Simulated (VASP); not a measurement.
Input of a VASP 6.6.1 run:

INCAR

```
PREC = Accurate ; ENCUT = 400
EDIFF = 1E-6 ; ISMEAR = 1
SIGMA = 0.15 ; LREAL = False
LASPH = True ; NELM = 200
ALGO = Normal ; ISIF = 2
LWAVE = False ; LCHARG = False
GGA = PE ; NBANDS = 30
GGA_COMPAT = False ; LMAXMIX = 6
```

KPOINTS

```
regular mesh
0
Gamma
  4 4 2
```

File POSCAR:

```
RbLaH
1.0
    4.2138920000      0.0000000000      0.0000000000
    0.0000000000      4.2138920000      0.0000000000
    0.0000000000      0.0000000000      9.2548280000
La H Rb
2 2 2
Direct
   -0.0001423862      0.5007325769      0.1600155076
    0.5008215683      0.0000118655      0.8400376539
    0.0276255300     -0.0002873828      0.0083818954
    0.4898395592      0.4824722608     -0.0036637094
   -0.0018405787      0.4990054325      0.6750349115
    0.5007854971     -0.0005761894      0.3250299195
```

Potentials or basis: VASP PAW PBE potentials, release 64 (La, H, Rb_sv).

The run is started by

```console
$ cat potpaw_PBE.64/La/POTCAR potpaw_PBE.64/H/POTCAR potpaw_PBE.64/Rb_sv/POTCAR > POTCAR
$ mpirun -np 1 vasp_std > vasp.out
```

Problem. What does it give for the pressure?

Solution. 2.1 GPa.

Problem. What does it give for the largest force?

Solution. 2.607 eV/Å.

Problem. Estimate the band gap on the k mesh.

Solution. Zero (band 21 reaches 5.80 eV, above the bottom of band 22 at 4.42 eV).

Stress tensor (GPa, compression positive):
```
 3.21  0.00 -0.10
 0.00  3.50  0.07
-0.10  0.07 -0.27
```

Caveat: the k points lie up to 0.37 Å⁻¹ apart; spin-orbit coupling is left out, which moves the levels of the heavy elements; forces of over 1 eV/Å act on the atoms, so gaps and moduli don't describe the material at rest.

Run time: the PBE single point behind this (6 atoms in its input) took 57 s (wall time) on one MPI rank of Intel Xeon Platinum 8559C (Emerald Rapids). The host was shared, so the time is rough.
